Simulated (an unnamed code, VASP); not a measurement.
## Two plane-wave programs on LiBr

Contents of INCAR:

```
SYSTEM = LiBr
  PREC = Accurate
  ENCUT = 750
  EDIFF = 1E-6
  ISMEAR = 0
  SIGMA = 0.01
  LREAL = .False.
  LASPH = .True.
  NELM = 120
  ALGO = Normal
  ISIF = 2
  LWAVE = .False.
  LCHARG = .True.
  GGA = PE
  LELF = .True.
  LVHAR = .True.
  NBANDS = 12
  GGA_COMPAT = .False.
```

File KPOINTS:

```
regular mesh
0
Gamma
  3 3 3
  0 0 0
```

File POSCAR:

```
LiBr
1.0
    0.0000000000      2.7506500000      2.7506500000
    2.7506500000      0.0000000000      2.7506500000
    2.7506500000      2.7506500000      0.0000000000
Li Br
1 1
Direct
    0.0357628556      0.0049882591     -0.0010173139
    0.4968938548      0.4995667464      0.5000883615
```

Input for the unnamed code:

```yaml
crystal:
  lattice:
    - [0.0, 2.75065, 2.75065]
    - [2.75065, 0.0, 2.75065]
    - [2.75065, 2.75065, 0.0]
  atoms:
    - { symbol: Li, position: [0.03576285555927792, 0.004988259080221827, -0.001017313861337336] }
    - { symbol: Br, position: [0.4968938548135626, 0.49956674640068105, 0.5000883614908513] }
basis:
  ecutwfc: 450.0
kpoints:
  mp_grid:
    grid: [3, 3, 3]
hamiltonian:
  xc: pbe
scf:
  occupations:
    method: fixed
output:
  forces: true
```

Alike in both runs: task single point; functional PBE; k mesh 3 × 3 × 3; no spin polarisation.

|  | VASP | unnamed code |
| --- | --- | --- |
| version | VASP 6.6.1 | unnamed code |
| potentials or method | VASP PAW PBE potentials, release 64 (Li_sv, Br), cutoff 750 eV | plane waves, PAW |
| occupations | gaussian, width 0.01 eV | fixed |
| valence electrons in the cell | 10 | 10 |

```tsv
	VASP	unnamed code	unnamed code less VASP
rms of the force components (eV/Å)	0.043	0.043	+0.0003
```

Atom by atom the forces differ by 0.000 eV/Å (rms over components).

The k mesh is coarse, so the values compare programs but aren't converged.
